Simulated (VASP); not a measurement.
Write the native input for VASP 6.6.1 that does the following.

* Task: single point
* Functional: PBE
* Potentials or basis: VASP PAW PBE potentials, release 64 (Pb_d, O)
* Cutoff: 520 eV
* k mesh: 10 × 10 × 6
* Occupations: gaussian, width 0.1 eV
* Spin: no spin polarisation
* Dipole correction: no
* Further INCAR settings: ALGO = Normal; EDIFF = 1e-06; NBANDS = 35

The structure of PbO2 lies in POSCAR:

```
PbO2
1.0
    3.7790356653      0.0000000000      0.0000000000
    0.0000000000      3.7790356653      0.0000000000
    0.0000000000      0.0000000000      5.7580586209
Pb O
2 4
Direct
    0.5000000000      0.5000000000      0.5000000000
    0.0000000000      0.0000000000      0.0000000000
    0.0000000000      0.5000000000      0.6853085354
    0.5000000000      0.0000000000      0.8146914646
    0.5000000000      0.0000000000      0.3146914646
    0.0000000000      0.5000000000      0.1853085354
```

One way to write it, as run:

INCAR

```
SYSTEM = PbO2
PREC     = Accurate       ! precision mode
ENCUT    = 520            ! plane-wave cutoff, eV
EDIFF    = 1E-6           ! SCF threshold, eV
ISMEAR   = 0              ! smearing method
SIGMA    = 0.1            ! smearing width, eV
LREAL    = .FALSE.        ! projectors in reciprocal space
LASPH    = .TRUE.         ! aspherical terms in the spheres
NELM     = 80             ! most SCF steps
ALGO     = Normal         ! electronic algorithm
ISIF     = 2              ! what is computed and relaxed
LWAVE    = .FALSE.        ! write WAVECAR
LCHARG   = .FALSE.        ! write CHGCAR
GGA      = PE             ! functional
NBANDS   = 35             ! bands
```

KPOINTS

```
regular mesh
0
G
  10 10 6
  0 0 0
```

Potentials or basis: VASP PAW PBE potentials, release 64 (Pb_d, O).

The run is started by

```console
$ cat potpaw_PBE.64/Pb_d/POTCAR potpaw_PBE.64/O/POTCAR > POTCAR
$ mpirun -np 1 vasp_std > vasp.out
```

Results of the run:

```
Pressure               : 0.2 GPa
Largest force          : 0.030 eV/Å
Band gap on the k mesh : zero (bands 26 and 27 overlap by 0.12 eV)
```

Caveat: semilocal functionals underestimate gaps, and a narrow one can read as zero; spin-orbit coupling is left out, which moves the levels of the heavy elements.

Wall time 4.1 min on 1 thread of Intel(R) Xeon(R) 6975P-C (Granite Rapids) (shared host), peak memory 0.31 GiB.
